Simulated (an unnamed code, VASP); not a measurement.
## BaMgScC6N6 in VASP and in the unnamed code

```
CELL_PARAMETERS angstrom
0.00000 5.58980 5.58980
5.58980 0.00000 5.58980
5.58980 5.58980 0.00000
ATOMIC_POSITIONS crystal
Ba 0.75000 0.75000 0.75000
Mg 0.00000 0.00000 0.00000
Sc 0.50000 0.50000 0.50000
C 0.80024 0.19976 0.19976
C 0.19976 0.19976 0.80024
C 0.80024 0.19976 0.80024
C 0.19976 0.80024 0.80024
C 0.80024 0.80024 0.19976
C 0.19976 0.80024 0.19976
N 0.69505 0.30495 0.30495
N 0.30495 0.30495 0.69505
N 0.69505 0.30495 0.69505
N 0.30495 0.69505 0.69505
N 0.69505 0.69505 0.30495
N 0.30495 0.69505 0.30495
```

Alike in both runs: functional PBE; k mesh 4 × 4 × 4; occupations gaussian, width 0.1 eV; no spin polarisation.

The unnamed code relaxed the structure, and its values are those at the end. VASP's run is a single point on that final structure, the one shown.

|  | VASP | unnamed code |
| --- | --- | --- |
| version | VASP 6.6.1 | unnamed code |
| potentials or method | VASP PAW PBE potentials, release 64 (Ba_sv, Mg_sv, Sc_sv, C, N) | scalar-relativistic, plane waves, PAW |
| plane-wave cutoff (eV) | 840 | 420 |
| valence electrons in the cell | 85 | 85 |

```csv
,VASP,unnamed code,unnamed code less VASP
gap on the k mesh at the Fermi level (eV),none,none,-
pressure (GPa),0.6,0.2,-0.40
rms of the force components (eV/Å),0.179,0.007,-0.1718
```

A gap of «none» marks a metal or a gap that the smearing closes. One of these differences is far larger than is usual between the two programs; its cause wasn't traced. The functional is the same, so the differences come from potentials, cutoffs and numerics.

Spin-orbit coupling is off throughout. Noted on VASP's run: the standard files for N, O and F lose accuracy on very short bonds.

Run times:

- unnamed code: 112 s of wall time on 1 thread of an Intel Xeon Platinum 8175M (Skylake/Cascade Lake), started by `dft run input.yaml --threads 1 --pin off --max-ram 2560MiB --backend cpu --events-out ev --progress --plain --runs-dir out`.

Each time is that of a single run on a host shared with other jobs, which can slow it. The unnamed code's time covers its whole relaxation, of 7 steps. The unnamed code was a development build.
